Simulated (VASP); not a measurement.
# B18N17 (a cell with a defect) in VASP: notebook

Aim: see how the results for B18N17 (a cell with a defect) move with the level of theory and the settings. Levels: LDA, PBE. Tasks: single point.

Everything below comes from runs of VASP 6.6.1. Logs are shortened: lines on timing, memory, paths and dates and some standing lists are left out, and cuts for length are marked.

## 1. The cell of the first run

The cell holds a defect, 35 atoms: a = 7.465 Å, b = 7.465 Å, c = 6.495 Å, α = 90.00°, β = 90.00°, γ = 120.00°.

## 2. Single point, LDA

File INCAR:

```
  PREC = Accurate
  ENCUT = 520
  EDIFF = 1E-6
  ISMEAR = -1
  SIGMA = 0.01
  LREAL = Auto
  LASPH = T
  NELM = 120
  ALGO = Normal
  ISIF = 2
  LWAVE = F
  LCHARG = T
  LELF = T
  LVHAR = T
  NELECT = 136.0
  NBANDS = 92
  GGA_COMPAT = F
```

File KPOINTS:

```
Automatic mesh
0
Gamma
  1 1 1
  0.25 0.25 0.25
```

File POSCAR:

```
B18N17
1.0
    7.4650312800      0.0000000000      0.0000000000
   -3.7325156400      6.4649067300      0.0000000000
    0.0000000000      0.0000000000      6.4954828800
B N
18 17
Direct
    0.1293745600      0.2053867100      0.2488923500
    0.2060744100      0.1288299800      0.7466762600
    0.1293406100      0.5392713000      0.2488537800
    0.2054607100      0.4616238800      0.7484643700
    0.1296271600      0.8717695000      0.2493829500
    0.2060248700      0.7953809800      0.7493851700
    0.4668241000      0.2118828800      0.2498925700
    0.5395355200      0.1285988900      0.7470764100
    0.4643751700      0.5370024900      0.2493840800
    0.5397916600      0.4616145000      0.7493837500
    0.4621266200      0.8720426700      0.2499124900
    0.5397744500      0.7959334700      0.7502408500
    0.7966354700      0.2047335600      0.2494082200
    0.8728285800      0.1285733100      0.7493584000
    0.7895241000      0.5345593700      0.2488974400
    0.8728049300      0.4618630400      0.7516822900
    0.7960017700      0.8720051400      0.2498704000
    0.8725638500      0.7953251100      0.7521137900
    0.0960883400      0.2388704300      0.7468179200
    0.2458409500      0.0989906700      0.2481806300
    0.0958924300      0.5722342300      0.7509683900
    0.2434700200      0.4278147100      0.2484153100
    0.0958604000      0.9055403500      0.7493875800
    0.2398020700      0.7615785100      0.2493768900
    0.4295428200      0.2390173400      0.7446329600
    0.5742966200      0.0994756400      0.2501016400
    0.4292709900      0.5721310000      0.7493416200
    0.4291713700      0.9055079800      0.7477598500
    0.5735729600      0.7579162100      0.2503212700
    0.7627201700      0.2386910300      0.7493487600
    0.9071433700      0.0942390700      0.2494043900
    0.7623940000      0.5718676900      0.7541638600
    0.9018988200      0.4270699800      0.2487351500
    0.7625356600      0.9053201400      0.7519041500
    0.9023975500      0.7555412400      0.2505782100
```

Potentials or basis: VASP PAW LDA potentials, release 64 (B, N).

Run with:

```bash
> cat potpaw_LDA.64/B/POTCAR potpaw_LDA.64/N/POTCAR > POTCAR
> mpirun -np 1 vasp_std > vasp.out
```

OUTCAR:

```text
PREC = Accurate
   ENCUT = 520
   EDIFF = 1E-6
   ISMEAR = -1
   LREAL = Auto
   LASPH = T
   NELM = 120
   ISIF = 2
   NELECT = 136.0

 ion  position               nearest neighbor table
   1  0.129  0.205  0.249-  31 1.44  22 1.44  20 1.44
   2  0.206  0.129  0.747-  19 1.42  23 1.44  25 1.44
   3  0.129  0.539  0.249-  24 1.44  22 1.46  33 1.47
   4  0.205  0.462  0.748-  21 1.42  19 1.44  27 1.45
   5  0.130  0.872  0.249-  24 1.42  20 1.47  35 1.47
   6  0.206  0.795  0.749-  23 1.42  21 1.44  28 1.44
   7  0.467  0.212  0.250-  26 1.42  20 1.43
   8  0.540  0.129  0.747-  25 1.43  28 1.44  30 1.44
   9  0.464  0.537  0.249-  22 1.43  29 1.43
  10  0.540  0.462  0.749-  27 1.43  25 1.44  32 1.44
  11  0.462  0.872  0.250-  24 1.44  29 1.46  26 1.47
  12  0.540  0.796  0.750-  28 1.42  34 1.44  27 1.45
  13  0.797  0.205  0.249-  31 1.43  33 1.44  26 1.44
  14  0.873  0.129  0.749-  30 1.42  34 1.44  19 1.44
  15  0.790  0.535  0.249-  33 1.42  35 1.43
  16  0.873  0.462  0.752-  32 1.43  21 1.44  30 1.44
  17  0.796  0.872  0.250-  31 1.44  29 1.44  35 1.44
  18  0.873  0.795  0.752-  34 1.42  23 1.44  32 1.44
  19  0.096  0.239  0.747-   2 1.42   4 1.44  14 1.44
  20  0.246  0.099  0.248-   7 1.43   1 1.44   5 1.47
  21  0.096  0.572  0.751-   4 1.42  16 1.44   6 1.44
[... 12 lines left out ...]
  34  0.763  0.905  0.752-  18 1.42  12 1.44  14 1.44
  35  0.902  0.756  0.251-  15 1.43  17 1.44   5 1.47

  LATTYP: Found a hexagonal cell.
 ALAT       =     7.4650312800
 C/A-ratio  =     0.8701213212

  Lattice vectors:

 A1 = (   7.4650312800,   0.0000000000,   0.0000000000)
 A2 = (  -3.7325156400,   6.4649067300,   0.0000000000)
 A3 = (   0.0000000000,   0.0000000000,   6.4954828800)

Analysis of symmetry for initial positions (statically):
=====================================================================
 Subroutine PRICEL returns:
 Original cell was already a primitive cell.

 Routine SETGRP: Setting up the symmetry group for a
 hexagonal supercell.

 Subroutine GETGRP returns: Found  1 space group operations
 (whereof  1 operations were pure point group operations)
 out of a pool of 24 trial point group operations.

The static configuration has the point symmetry C_1 .

Analysis of symmetry for dynamics (positions and initial velocities):
=====================================================================
 Subroutine PRICEL returns:
 Original cell was already a primitive cell.

 Routine SETGRP: Setting up the symmetry group for a
 hexagonal supercell.

 Subroutine GETGRP returns: Found  1 space group operations
 (whereof  1 operations were pure point group operations)
 out of a pool of 24 trial point group operations.

The dynamic configuration has the point symmetry C_1 .

 Subroutine INISYM returns: Found  1 space group operations
 (whereof  1 operations are pure point group operations),
 and found     1 'primitive' translations

----------------------------------------------------------------------------------------

                                     Primitive cell

  volume of cell :     313.4768

  direct lattice vectors                    reciprocal lattice vectors
     7.465031280  0.000000000  0.000000000     0.133957912  0.077340636  0.000000000
    -3.732515640  6.464906730  0.000000000     0.000000000  0.154681273  0.000000000
     0.000000000  0.000000000  6.495482880     0.000000000  0.000000000  0.153953142

  length of vectors
     7.465031280  7.465031281  6.495482880     0.154681273  0.154681273  0.153953142

  position of ions in fractional coordinates (direct lattice)
     0.129374560  0.205386710  0.248892350
     0.206074410  0.128829980  0.746676260
     0.129340610  0.539271300  0.248853780
     0.205460710  0.461623880  0.748464370
     0.129627160  0.871769500  0.249382950
     0.206024870  0.795380980  0.749385170
[... 27 lines left out ...]
     0.762535660  0.905320140  0.751904150
     0.902397550  0.755541240  0.250578210

  ion indices of the primitive-cell ions
   primitive index   ion index
                 1           1
                 2           2
                 3           3
                 4           4
                 5           5
                 6           6
[... 27 lines left out ...]
                34          34
                35          35

----------------------------------------------------------------------------------------

 KPOINTS: Automatic mesh

Automatic generation of k-mesh.
 Grid dimensions read from file:
 generate k-points for:    1    1    1

 Generating k-lattice:

  Cartesian coordinates                     Fractional coordinates (reciprocal lattice)
     0.133957912  0.077340636  0.000000000     1.000000000  0.000000000  0.000000000
     0.000000000  0.154681273  0.000000000     0.000000000  1.000000000  0.000000000
     0.000000000  0.000000000  0.153953142     0.000000000  0.000000000  1.000000000

  Length of vectors
     0.154681273  0.154681273  0.153953142

  Shift w.r.t. Gamma in fractional coordinates (k-lattice)
     0.250000000  0.250000000  0.250000000

 Subroutine IBZKPT returns following result:
 ===========================================

 Found      6 irreducible k-points:

 Following reciprocal coordinates:
            Coordinates               Weight
  0.250000  0.250000  0.250000      2.000000
 -0.250000  0.500000  0.250000      2.000000
  0.500000  0.250000  0.250000      2.000000
 -0.250000 -0.250000  0.250000      2.000000
  0.250000  0.500000  0.250000      2.000000
  0.500000 -0.250000  0.250000      2.000000
   k-points           NKPTS =      6   k-points in BZ     NKDIM =      6   number of bands    NBANDS=     92
   number of dos      NEDOS =    301   number of ions     NIONS =     35
   total plane-waves  NPLWV = 150528
   dimension x,y,z NGX =    56 NGY =   56 NGZ =   48
   dimension x,y,z NGXF=   112 NGYF=  112 NGZF=   96
   ions per type =              18  17
   NGX,Y,Z   is equivalent  to a cutoff of  12.47, 12.47, 12.29 a.u.
   NGXF,Y,Z  is equivalent  to a cutoff of  24.94, 24.94, 24.57 a.u.
 SYSTEM =  unknown system
   PREC   = accura    normal or accurate (medium, high low for compatibility)
   ISTART =      0    job   : 0-new  1-cont  2-samecut
   ICHARG =      2    charge: 1-file 2-atom 10-const
   ISPIN  =      1    spin polarized calculation?
   LNONCOLLINEAR =      F non collinear calculations
   LSORBIT =      F    spin-orbit coupling
   LASPH  =      T    aspherical Exc in radial PAW
   ENCUT  =  520.0 eV  38.22 Ry    6.18 a.u.  13.88 13.88 12.08*2*pi/ulx,y,z
   NELM   =    120;   NELMIN=  2; NELMDL= -5     # of ELM steps
   EDIFF  = 0.1E-05   stopping-criterion for ELM
   LREAL  =      T    real-space projection
   EDIFFG = 0.1E-04   stopping-criterion for IOM
   NSW    =      0    number of steps for IOM
   IBRION =     -1    ionic relax: 0-MD 1-quasi-New 2-CG
   NFREE  =      0    steps in history (QN), initial steepest desc. (CG)
   ISIF   =      2    stress and relaxation
   ISYM   =      2    0-nonsym 1-usesym 2-fastsym
   POTIM  = 0.5000    time-step for ionic-motion
   TEBEG  =    0.0;   TEEND  =   0.0 temperature during run
   PSTRESS=    0.0 pullay stress
   NELECT =     136.0000    total number of electrons
   NUPDOWN=      -1.0000    fix difference up-down
   EMIN   =  10.00;   EMAX   =-10.00  energy-range for DOS
   EFERMI =   0.00;   METHOD = LEGACY
   ISMEAR =    -1;   SIGMA  =   0.01  broadening in eV -4-tet -1-fermi 0-gaus
   EFERMI_NEDOS =   21; number of points for ismear=-14 and -15
   IALGO  =     38    algorithm
   IMIX   =      4    mixing-type and parameters
     AMIX     =   0.40;   BMIX     =  1.00
     AMIX_MAG =   1.60;   BMIX_MAG =  1.00
  volume/ion in A,a.u.               =       8.96        60.44
  Fermi-wavevector in a.u.,A,eV,Ry     =   1.239327  2.341989 20.897626  1.535932
  Thomas-Fermi vector in A             =   2.373815
   LORBIT       =      0    0 simple, 1 ext, 2 COOP (PROOUT), +10 PAW based schemes
   GGA     = CA    functional components
   LHFCALC =     F    Hartree Fock is set to
   AEXX    =    0.0000 exact exchange contribution
   IVDW    =     0    specifies the selected vdW correction
   LEPSILON=     F    determine dielectric tensor
   LRPA    =     F    only Hartree local field effects (RPA)
 non-spin polarized calculation
  energy-cutoff  :      520.00
  volume of cell :      313.48
 maximum number of plane-waves:      8452
   NGX = 27   NGY = 27   NGZ = 25

 number of electron     136.0000005 magnetization

 Free energy of the ion-electron system (eV)
  ---------------------------------------------------
  ext. energy  EPLUGINS =         0.00000000
  ---------------------------------------------------
  free energy    TOTEN  =      -339.04629710 eV

  energy without entropy =     -339.04006860  energy(sigma->0) =     -339.04318285

 E-fermi :   1.6790     XC(G=0): -10.4642

 val. band max:        1.6537549888   @ k =   0.2500   0.5000   0.2500
 cond. band min:       1.7053118793   @ k =   0.2500   0.5000   0.2500
 fundamental gap:      0.0515568905
 Fermi energy:         1.6790409291

 k-point     1 :       0.2500    0.2500    0.2500
  band No.  band energies     occupation
      1     -15.0236      2.00000
      2     -14.7987      2.00000
      3     -14.5708      2.00000
      4     -14.4253      2.00000
      5     -14.2863      2.00000
      6     -14.1845      2.00000
[... 72 lines left out ...]
     79       8.0918      0.00000
     80       8.2954      0.00000

 k-point     2 :      -0.2500    0.5000    0.2500
  band No.  band energies     occupation
      1     -15.0241      2.00000
      2     -14.7985      2.00000
      3     -14.5771      2.00000
      4     -14.4213      2.00000
      5     -14.2902      2.00000
      6     -14.1794      2.00000
[... 72 lines left out ...]
     79       8.1228      0.00000
     80       8.5202      0.00000
[... 247 lines left out ...]
     79       8.1269      0.00000
     80       8.5193      0.00000

 k-point     6 :       0.5000   -0.2500    0.2500
  band No.  band energies     occupation
      1     -15.0241      2.00000
      2     -14.7985      2.00000
      3     -14.5771      2.00000
      4     -14.4213      2.00000
      5     -14.2902      2.00000
      6     -14.1794      2.00000
[... 72 lines left out ...]
     79       8.1228      0.00000
     80       8.5206      0.00000
 [bands above 80 left out]

------------------------ aborting loop because EDIFF is reached ----------------------------------------

  FORCE on cell =-STRESS in cart. coord.  units (eV):
  Direction    XX          YY          ZZ          XY          YZ          ZX
  --------------------------------------------------------------------------------------
  -------------------------------------------------------------------------------------
  Total      -26.3491517    -26.7598198    -29.2053306     -0.3664068      0.0003082      0.0023047
  in kB     -134.6703169   -136.7692383   -149.2682259     -1.8727024      0.0015751      0.0117795
  external PRESSURE =    -140.2359270 kB  Pullay stress =       0.0000000 kB

 VOLUME and BASIS-vectors are now :
 -----------------------------------------------------------------------------
  energy-cutoff  :      520.00
  volume of cell :      313.48
      direct lattice vectors                 reciprocal lattice vectors
     7.465031280  0.000000000  0.000000000     0.133957912  0.077340636  0.000000000
    -3.732515640  6.464906730  0.000000000     0.000000000  0.154681273  0.000000000
     0.000000000  0.000000000  6.495482880     0.000000000  0.000000000  0.153953142

 POSITION                                       TOTAL-FORCE (eV/Angst)
 -----------------------------------------------------------------------------------
      0.19918      1.32781      1.61668        -0.072829     -0.027226     -0.026060
      1.05749      0.83287      4.85002         0.342097     -0.248315     -0.022996
     -1.04731      3.48634      1.61643        -0.276228      0.004497     -0.003050
     -0.18925      2.98436      4.86164         0.459688     -0.326187      0.001764
     -2.28622      5.63591      1.61986        -0.117924      0.066083     -0.000312
     -1.43079      5.14206      4.86762         0.374006     -0.215286     -0.001398
[... 27 lines left out ...]
      2.31323      5.85281      4.88398        -0.415335      0.186487     -0.042923
      3.91636      4.88450      1.62763        -0.082071      0.174094     -0.057511
 -----------------------------------------------------------------------------------
    total drift:                                0.001709      0.009303      0.000397

  FREE ENERGIE OF THE ION-ELECTRON SYSTEM (eV)
  ---------------------------------------------------
  free  energy   TOTEN  =      -339.0462970961 eV

  energy  without entropy=     -339.0400685992  energy(sigma->0) =     -339.04318285
```

Wall time 5.7 min (1 thread of Intel Xeon 8481C, shared host); peak memory 0.35 GiB.

Results:

* Free energy: -339.0463 eV
* Largest force: 0.706 eV/Å

Forces on the atoms (eV/Å):
```
B   -0.073 -0.027 -0.026
B    0.342 -0.248 -0.023
B   -0.276  0.004 -0.003
B    0.460 -0.326  0.002
B   -0.118  0.066  0.000
B    0.374 -0.215 -0.001
B   -0.067 -0.150 -0.032
B    0.690 -0.150  0.002
B   -0.203  0.119 -0.001
B    0.289 -0.166  0.000
B   -0.148  0.236  0.004
B    0.514 -0.232 -0.002
B   -0.177  0.102  0.001
B    0.409 -0.236 -0.001
B    0.093  0.133  0.032
B    0.473 -0.519 -0.004
B   -0.013  0.077  0.027
B    0.388 -0.170  0.022
N   -0.370  0.264  0.044
N   -0.192 -0.015  0.058
N   -0.353  0.273 -0.022
N    0.261  0.115  0.023
N   -0.297  0.172  0.001
N    0.247 -0.140  0.000
N   -0.461  0.253  0.084
N   -0.036 -0.298  0.001
N   -0.334  0.194  0.001
N   -0.414  0.170  0.024
N    0.032 -0.287 -0.022
N   -0.544  0.312  0.001
N    0.210 -0.122  0.000
N   -0.451  0.270 -0.084
N    0.242  0.182 -0.004
N   -0.415  0.186 -0.043
N   -0.082  0.174 -0.058
```

Caveat: the cell carries a net charge on a neutralising background, which shifts energy and pressure; the cell is charged against a uniform background, so pressure and absolute levels hang on convention.

## 3. Single point, PBE

File INCAR:

```
ALGO = Normal
EDIFF = 1E-6
ENCUT = 520
GGA = PE
GGA_COMPAT = F
ISIF = 2
ISMEAR = -1
LASPH = T
LCHARG = F
LREAL = Auto
LWAVE = F
NBANDS = 92
NELECT = 136.0
NELM = 120
PREC = Accurate
SIGMA = 0.01
```

KPOINTS is that of step 2.

File POSCAR:

```
B18N17
1.0
    7.4650312800      0.0000000000      0.0000000000
   -3.7325156400      6.4649067300      0.0000000000
    0.0000000000      0.0000000000      6.4954828800
B N
18 17
Direct
    0.1282215873      0.2056686469      0.2475107920
    0.2113697833      0.1329077072      0.7502990498
    0.1282058446      0.5389596876      0.2498408178
    0.2043388345      0.4627685461      0.7497284073
    0.1284579562      0.8722012843      0.2470731974
    0.2049777115      0.7955217069      0.7492240783
    0.4612491456      0.2059190130      0.2497421747
    0.5365344676      0.1305828493      0.7497760138
    0.4614962021      0.5389378494      0.2521131002
    0.5341978752      0.4557337382      0.7492914067
    0.4612598342      0.8716081516      0.2489870052
    0.5388223564      0.7954921358      0.7492639305
    0.7955591932      0.2058933944      0.2507460445
    0.8716103439      0.1282672504      0.7503535937
    0.7949612791      0.5386884094      0.2524751498
    0.8716144436      0.4621311082      0.7502128721
    0.7950055902      0.8721435605      0.2498664779
    0.8713093209      0.7957561126      0.7497607067
    0.0990363545      0.2404336173      0.7504899450
    0.2386417659      0.0956678018      0.2449782852
    0.0938563547      0.5732717522      0.7496245178
    0.2383122710      0.4288434163      0.2498377727
    0.0985266697      0.9119369779      0.7485503857
    0.2385064762      0.7622163156      0.2473026955
    0.5714924591      0.4285228485      0.2544780634
    0.5717650826      0.0954007992      0.2498511898
    0.4266679522      0.5680638001      0.7491050880
    0.4273914548      0.9096429649      0.7488200065
    0.5718578780      0.7620276663      0.2514996747
    0.7574735313      0.2397089681      0.7508124393
    0.9051335957      0.0952926817      0.2482715463
    0.7551575313      0.5685399452      0.7509427544
    0.9049509223      0.4286480629      0.2523399832
    0.7611368050      0.9059440765      0.7498011065
    0.9051713145      0.7619836219      0.2498011067
```

Potentials or basis: VASP PAW PBE potentials, release 64 (B, N).

Run with:

```bash
> cat potpaw_PBE.64/B/POTCAR potpaw_PBE.64/N/POTCAR > POTCAR
> mpirun -np 1 vasp_std > vasp.out
```

Wall time 13 min (1 thread of Intel Xeon 8481C, shared host); peak memory 0.42 GiB.

Results (log left out):

```
Free energy   : -309.5198 eV
Largest force : 0.713 eV/Å
```

Forces in eV/Å, atoms in the order of the input:
```
B   -0.481  0.524  0.006
B    0.120 -0.022 -0.034
B   -0.420  0.242  0.000
B    0.182 -0.106  0.001
B   -0.401  0.183 -0.022
B    0.002 -0.073 -0.027
B   -0.304  0.175  0.001
B    0.006 -0.006  0.002
B   -0.695  0.156 -0.005
B    0.077 -0.096  0.034
B   -0.524  0.243  0.001
B    0.168 -0.224 -0.003
B   -0.473  0.334 -0.003
B    0.278 -0.035  0.003
B   -0.360  0.258  0.021
B    0.061  0.032  0.027
B   -0.388  0.223  0.000
B    0.122 -0.069  0.000
N   -0.230 -0.151  0.002
N    0.461 -0.279  0.072
N   -0.221  0.127  0.002
N    0.552 -0.317  0.000
N    0.116 -0.174  0.051
N    0.424 -0.200  0.037
N    0.475 -0.261 -0.071
N    0.345 -0.199 -0.001
N    0.017  0.276 -0.003
N   -0.066  0.291  0.019
N    0.427 -0.179 -0.021
N   -0.285 -0.086 -0.022
N    0.369 -0.280  0.020
N    0.209 -0.009 -0.050
N    0.384 -0.267 -0.037
N   -0.259  0.151  0.000
N    0.312 -0.181  0.000
```

Levels at points of the mesh, in eV from the Fermi level:
```csv
k point,band 64,band 65,band 66,band 67,band 68,band 69,band 70,band 71,band 72,band 73
"(0.25, 0.25, 0.25)",-0.82,-0.67,-0.37,-0.25,-0.19,0.25,3.82,4.68,4.75,4.90
```

Caveat: the cell carries a net charge on a neutralising background, which shifts energy and pressure; the cell is charged against a uniform background, so pressure and absolute levels hang on convention.
